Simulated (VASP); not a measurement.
Si4W2Cl, 7 atoms in the cell. The cell holds a slab with vacuum, 7 atoms: a = 3.229 Å, b = 3.229 Å, c = 21.937 Å, α = 90.00°, β = 90.00°, γ = 90.00°. 

| Property | Result |
| --- | --- |
| Program | VASP 6.6.1 |
| Task | single point |
| Functional | PBE |
| Potentials or basis | VASP PAW PBE potentials, release 64 (Si, W_sv, Cl) |
| Cutoff | 520 eV |
| k mesh | 8 × 8 × 1 |
| Occupations | gaussian, width 0.1 eV |
| Spin | no spin polarisation |
| Dipole correction | yes |
| Further INCAR settings | ALGO = Normal; EDIFF = 1e-06; NBANDS = 34 |

Potentials or basis: VASP PAW PBE potentials, release 64 (Si, W_sv, Cl).

Run with:

```bash
$ cat potpaw_PBE.64/Si/POTCAR potpaw_PBE.64/W_sv/POTCAR potpaw_PBE.64/Cl/POTCAR > POTCAR
$ mpirun -np 1 vasp_std > vasp.out
```

Hardware: 1 thread of Intel Xeon 8259CL, with other jobs on the host.

Question: How long does it take, and how much memory?

Answer: Run time: 5.9 min on 1 thread of Intel Xeon 8259CL, on a shared host, peak memory 0.36 GiB. Counts: scf iterations 28, k points 15.
